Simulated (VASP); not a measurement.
# Sn3F2 (P-6m2) in VASP: single point with PBE

Aim: the single point of Sn3F2 with PBE.

Everything below comes from runs of VASP 6.6.1. Logs are shortened: lines on timing, memory, paths and dates and some standing lists are left out, and cuts for length are marked.

### 1 The cell of the first run

The structure is hexagonal, space group P-6m2 (No. 187). The conventional cell has a = 3.796 Å, b = 3.796 Å, c = 9.813 Å, α = 90.00°, β = 90.00°, γ = 120.00°. Within 3.2 Å of Sn (site symmetry 3m) lie 3 F at 2.44 Å and 3 Sn at 3.19 Å. Sn (site symmetry -6m2) has 12 Sn at 3.19 to 3.80 Å and 6 F at 4.03 Å within 4.2 Å. F (site symmetry 3m) has 3 Sn at 2.44 Å and 1 F at 3.06 Å within 3.2 Å.

The cell was generated, and may not be a known phase.

### 2 Single point, PBE

The input, INCAR:

```
SYSTEM = Sn3F2
ALGO = Normal
EDIFF = 1E-6
ENCUT = 600
GGA = PE
GGA_COMPAT = .False.
ISIF = 2
ISMEAR = 0
LASPH = .True.
LCHARG = .False.
LREAL = .False.
LWAVE = .False.
NBANDS = 36
NELM = 120
PREC = Accurate
SIGMA = 0.2
```

The input, KPOINTS:

```
k-points
0
Gamma
  4 4 2
  0 0 0
```

The input, POSCAR:

```
Sn3F2
1.0
    3.7964363474      0.0000000000      0.0000000000
   -1.8982181737      3.2878103207      0.0000000000
    0.0000000000      0.0000000000      9.8134248654
Sn F
3 2
Direct
    0.0000000000      0.0000000000      0.7356290179
    0.0000000000      0.0000000000      0.2643709821
    0.6666666667      0.3333333333      0.5000000000
    0.3333333333      0.6666666667      0.1557293837
    0.3333333333      0.6666666667      0.8442706163
```

Potentials or basis: VASP PAW PBE potentials, release 64 (Sn_d, F).

Started as:

```sh
$ cat potpaw_PBE.64/Sn_d/POTCAR potpaw_PBE.64/F/POTCAR > POTCAR
$ mpirun -np 1 vasp_std > vasp.out
```

OUTCAR:

```text
SYSTEM = Sn3F2
   EDIFF = 1E-6
   ENCUT = 600
   GGA = PE
   ISIF = 2
   ISMEAR = 0
   LASPH = .True.
   LREAL = .False.
   NELM = 120
   PREC = Accurate

 ion  position               nearest neighbor table
   1  0.000  0.000  0.736-   5 2.44   5 2.44   5 2.44   3 3.19   3 3.19   3 3.19
   2  0.000  0.000  0.264-   4 2.44   4 2.44   4 2.44   3 3.19   3 3.19   3 3.19
   3  0.667  0.333  0.500-   1 3.19   2 3.19   1 3.19   2 3.19   1 3.19   2 3.19
   4  0.333  0.667  0.156-   2 2.44   2 2.44   2 2.44
   5  0.333  0.667  0.844-   1 2.44   1 2.44   1 2.44

  LATTYP: Found a hexagonal cell.
 ALAT       =     3.7964363474
 C/A-ratio  =     2.5849043596

  Lattice vectors:

 A1 = (   3.7964363474,   0.0000000000,   0.0000000000)
 A2 = (  -1.8982181737,   3.2878103207,   0.0000000000)
 A3 = (   0.0000000000,   0.0000000000,   9.8134248654)

Analysis of symmetry for initial positions (statically):
=====================================================================
 Subroutine PRICEL returns:
 Original cell was already a primitive cell.

 Routine SETGRP: Setting up the symmetry group for a
 hexagonal supercell.

 Subroutine GETGRP returns: Found 12 space group operations
 (whereof 12 operations were pure point group operations)
 out of a pool of 24 trial point group operations.

The static configuration has the point symmetry D_3h.

Analysis of symmetry for dynamics (positions and initial velocities):
=====================================================================
 Subroutine PRICEL returns:
 Original cell was already a primitive cell.

 Routine SETGRP: Setting up the symmetry group for a
 hexagonal supercell.

 Subroutine GETGRP returns: Found 12 space group operations
 (whereof 12 operations were pure point group operations)
 out of a pool of 24 trial point group operations.

The dynamic configuration has the point symmetry D_3h.

 Subroutine INISYM returns: Found 12 space group operations
 (whereof 12 operations are pure point group operations),
 and found     1 'primitive' translations

----------------------------------------------------------------------------------------

                                     Primitive cell

  volume of cell :     122.4908

  direct lattice vectors                    reciprocal lattice vectors
     3.796436347  0.000000000  0.000000000     0.263404917  0.152076900  0.000000000
    -1.898218174  3.287810321  0.000000000     0.000000000  0.304153799  0.000000000
     0.000000000  0.000000000  9.813424865     0.000000000  0.000000000  0.101901223

  length of vectors
     3.796436347  3.796436347  9.813424865     0.304153799  0.304153799  0.101901223

  position of ions in fractional coordinates (direct lattice)
     0.000000000  0.000000000  0.735629018
     0.000000000  0.000000000  0.264370982
     0.666666667  0.333333333  0.500000000
     0.333333333  0.666666667  0.155729384
     0.333333333  0.666666667  0.844270616

  ion indices of the primitive-cell ions
   primitive index   ion index
                 1           1
                 2           2
                 3           3
                 4           4
                 5           5

----------------------------------------------------------------------------------------

 KPOINTS: k-points

Automatic generation of k-mesh.
 Grid dimensions read from file:
 generate k-points for:    4    4    2

 Generating k-lattice:

  Cartesian coordinates                     Fractional coordinates (reciprocal lattice)
     0.065851229  0.038019225  0.000000000     0.250000000  0.000000000  0.000000000
     0.000000000  0.076038450  0.000000000     0.000000000  0.250000000  0.000000000
     0.000000000  0.000000000  0.050950612     0.000000000  0.000000000  0.500000000

  Length of vectors
     0.076038450  0.076038450  0.050950612

  Shift w.r.t. Gamma in fractional coordinates (k-lattice)
     0.000000000  0.000000000  0.000000000

 Subroutine IBZKPT returns following result:
 ===========================================

 Found      8 irreducible k-points:

 Following reciprocal coordinates:
            Coordinates               Weight
  0.000000  0.000000  0.000000      1.000000
  0.250000  0.000000  0.000000      6.000000
  0.500000  0.000000  0.000000      3.000000
  0.250000  0.250000  0.000000      6.000000
  0.000000  0.000000  0.500000      1.000000
  0.250000  0.000000  0.500000      6.000000
  0.500000  0.000000  0.500000      3.000000
  0.250000  0.250000  0.500000      6.000000
   k-points           NKPTS =      8   k-points in BZ     NKDIM =      8   number of bands    NBANDS=     36
   number of dos      NEDOS =    301   number of ions     NIONS =      5
   total plane-waves  NPLWV =  72000
   dimension x,y,z NGX =    30 NGY =   30 NGZ =   80
   dimension x,y,z NGXF=    60 NGYF=   60 NGZF=  160
   ions per type =               3   2
   NGX,Y,Z   is equivalent  to a cutoff of  13.14, 13.14, 13.55 a.u.
   NGXF,Y,Z  is equivalent  to a cutoff of  26.27, 26.27, 27.11 a.u.
 SYSTEM =  Sn3F2
   PREC   = accura    normal or accurate (medium, high low for compatibility)
   ISTART =      0    job   : 0-new  1-cont  2-samecut
   ICHARG =      2    charge: 1-file 2-atom 10-const
   ISPIN  =      1    spin polarized calculation?
   LNONCOLLINEAR =      F non collinear calculations
   LSORBIT =      F    spin-orbit coupling
   LASPH  =      T    aspherical Exc in radial PAW
   ENCUT  =  600.0 eV  44.10 Ry    6.64 a.u.   7.58  7.58 19.60*2*pi/ulx,y,z
   NELM   =    120;   NELMIN=  2; NELMDL= -5     # of ELM steps
   EDIFF  = 0.1E-05   stopping-criterion for ELM
   LREAL  =      F    real-space projection
   EDIFFG = 0.1E-04   stopping-criterion for IOM
   NSW    =      0    number of steps for IOM
   IBRION =     -1    ionic relax: 0-MD 1-quasi-New 2-CG
   NFREE  =      0    steps in history (QN), initial steepest desc. (CG)
   ISIF   =      2    stress and relaxation
   ISYM   =      2    0-nonsym 1-usesym 2-fastsym
   POTIM  = 0.5000    time-step for ionic-motion
   TEBEG  =    0.0;   TEEND  =   0.0 temperature during run
   PSTRESS=    0.0 pullay stress
   NELECT =      56.0000    total number of electrons
   NUPDOWN=      -1.0000    fix difference up-down
   EMIN   =  10.00;   EMAX   =-10.00  energy-range for DOS
   EFERMI =   0.00;   METHOD = LEGACY
   ISMEAR =     0;   SIGMA  =   0.20  broadening in eV -4-tet -1-fermi 0-gaus
   EFERMI_NEDOS =   21; number of points for ismear=-14 and -15
   IALGO  =     38    algorithm
   IMIX   =      4    mixing-type and parameters
     AMIX     =   0.40;   BMIX     =  1.00
     AMIX_MAG =   1.60;   BMIX_MAG =  1.00
  volume/ion in A,a.u.               =      24.50       165.32
  Fermi-wavevector in a.u.,A,eV,Ry     =   1.261159  2.383244 21.640350  1.590521
  Thomas-Fermi vector in A             =   2.394632
   LORBIT       =      0    0 simple, 1 ext, 2 COOP (PROOUT), +10 PAW based schemes
   GGA     = PE    functional components
   LHFCALC =     F    Hartree Fock is set to
   AEXX    =    0.0000 exact exchange contribution
   IVDW    =     0    specifies the selected vdW correction
   LEPSILON=     F    determine dielectric tensor
   LRPA    =     F    only Hartree local field effects (RPA)
 non-spin polarized calculation
 Gauss-broadening in eV      SIGMA  =   0.20
  energy-cutoff  :      600.00
  volume of cell :      122.49
 maximum number of plane-waves:      4113
   NGX = 15   NGY = 15   NGZ = 39

 number of electron      55.9999984 magnetization

 Free energy of the ion-electron system (eV)
  ---------------------------------------------------
  ext. energy  EPLUGINS =         0.00000000
  ---------------------------------------------------
  free energy    TOTEN  =       -20.39575597 eV

  energy without entropy =      -20.33815071  energy(sigma->0) =      -20.36695334

 E-fermi :   4.4341     XC(G=0):  -8.9764

 val. band max:        4.4261589513   @ k =   0.2500   0.0000   0.5000
 cond. band min:       4.5891491116   @ k =   0.2500   0.0000   0.0000
 fundamental gap:      0.1629901603
 Fermi energy:         4.4341114705

 k-point     1 :       0.0000    0.0000    0.0000
  band No.  band energies     occupation
      1     -18.7670      2.00000
      2     -18.7243      2.00000
      3     -17.1342      2.00000
      4     -17.1342      2.00000
      5     -17.1261      2.00000
      6     -17.1261      2.00000
[... 28 lines left out ...]
     35      10.9028      0.00000
     36      11.1420      0.00000

 k-point     2 :       0.2500    0.0000    0.0000
  band No.  band energies     occupation
      1     -18.7914      2.00000
      2     -18.7517      2.00000
      3     -17.1174      2.00000
      4     -17.1137      2.00000
      5     -17.1126      2.00000
      6     -17.1032      2.00000
[... 28 lines left out ...]
     35      10.6884      0.00000
     36      10.9941      0.00000

 k-point     3 :       0.5000    0.0000    0.0000
  band No.  band energies     occupation
      1     -18.8159      2.00000
      2     -18.7785      2.00000
      3     -17.1219      2.00000
      4     -17.1199      2.00000
      5     -17.1095      2.00000
      6     -17.0955      2.00000
[... 28 lines left out ...]
     35      10.2720      0.00000
     36      10.5983      0.00000

 k-point     4 :       0.2500    0.2500    0.0000
  band No.  band energies     occupation
      1     -18.8152      2.00000
      2     -18.7779      2.00000
      3     -17.1146      2.00000
      4     -17.1106      2.00000
      5     -17.1078      2.00000
      6     -17.1042      2.00000
[... 28 lines left out ...]
     35      10.2733      0.00000
     36      12.5638      0.00000

 k-point     5 :       0.0000    0.0000    0.5000
  band No.  band energies     occupation
      1     -18.7667      2.00000
      2     -18.7245      2.00000
      3     -17.1343      2.00000
      4     -17.1343      2.00000
      5     -17.1261      2.00000
      6     -17.1261      2.00000
[... 28 lines left out ...]
     35      10.1541      0.00000
     36      11.1190      0.00000

 k-point     6 :       0.2500    0.0000    0.5000
  band No.  band energies     occupation
      1     -18.7914      2.00000
      2     -18.7516      2.00000
      3     -17.1172      2.00000
      4     -17.1139      2.00000
      5     -17.1126      2.00000
      6     -17.1032      2.00000
[... 28 lines left out ...]
     35      10.7095      0.00000
     36      11.0239      0.00000

 k-point     7 :       0.5000    0.0000    0.5000
  band No.  band energies     occupation
      1     -18.8158      2.00000
      2     -18.7787      2.00000
      3     -17.1217      2.00000
      4     -17.1200      2.00000
      5     -17.1096      2.00000
      6     -17.0954      2.00000
[... 28 lines left out ...]
     35      10.6064      0.00000
     36      10.8000      0.00000

 k-point     8 :       0.2500    0.2500    0.5000
  band No.  band energies     occupation
      1     -18.8152      2.00000
      2     -18.7779      2.00000
      3     -17.1147      2.00000
      4     -17.1105      2.00000
      5     -17.1077      2.00000
      6     -17.1043      2.00000
[... 28 lines left out ...]
     35      10.3685      0.00000
     36      12.3693      0.00000

------------------------ aborting loop because EDIFF is reached ----------------------------------------

  FORCE on cell =-STRESS in cart. coord.  units (eV):
  Direction    XX          YY          ZZ          XY          YZ          ZX
  --------------------------------------------------------------------------------------
  -------------------------------------------------------------------------------------
  Total       -0.1131809     -0.1131809      0.5183474      0.0000000     -0.0000000     -0.0000000
  in kB       -1.4804037     -1.4804037      6.7799745      0.0000000     -0.0000000     -0.0000000
  external PRESSURE =       1.2730557 kB  Pullay stress =       0.0000000 kB

 VOLUME and BASIS-vectors are now :
 -----------------------------------------------------------------------------
  energy-cutoff  :      600.00
  volume of cell :      122.49
      direct lattice vectors                 reciprocal lattice vectors
     3.796436347  0.000000000  0.000000000     0.263404917  0.152076900  0.000000000
    -1.898218174  3.287810321  0.000000000     0.000000000  0.304153799  0.000000000
     0.000000000  0.000000000  9.813424865     0.000000000  0.000000000  0.101901223

 POSITION                                       TOTAL-FORCE (eV/Angst)
 -----------------------------------------------------------------------------------
      0.00000      0.00000      7.21904        -0.000000      0.000000      0.069737
      0.00000      0.00000      2.59438        -0.000000     -0.000000     -0.069737
      1.89822      1.09594      4.90671        -0.000000      0.000000      0.000000
     -0.00000      2.19187      1.52824         0.000000      0.000000      0.061794
     -0.00000      2.19187      8.28519         0.000000     -0.000000     -0.061794
 -----------------------------------------------------------------------------------
    total drift:                                0.000001     -0.000000      0.000000

  FREE ENERGIE OF THE ION-ELECTRON SYSTEM (eV)
  ---------------------------------------------------
  free  energy   TOTEN  =       -20.3957559702 eV

  energy  without entropy=      -20.3381507145  energy(sigma->0) =      -20.36695334
```

Wall time 60 s (1 thread of Intel Xeon 8481C, shared host); peak memory 0.26 GiB.

What came out:

```
Free energy            : -20.3958 eV
Pressure               : 0.1 GPa
Largest force          : 0.070 eV/Å
Band gap on the k mesh : zero (bands 28 and 29 overlap by 3.49 eV)
```

Forces on the atoms (eV/Å):
```
Sn   0.000  0.000  0.070
Sn   0.000  0.000 -0.070
Sn   0.000  0.000  0.000
F    0.000  0.000  0.062
F    0.000  0.000 -0.062
```

Stress tensor (GPa, compression positive):
```
-0.15  0.00  0.00
 0.00 -0.15  0.00
 0.00  0.00  0.68
```

Caveat: the k points lie up to 0.48 Å⁻¹ apart, too coarse for converged energies and pressures of a metal; spin-orbit coupling is left out, which moves the levels of the heavy elements.

The gap in the log of VASP goes by the Fermi energy; the results here count the filled bands.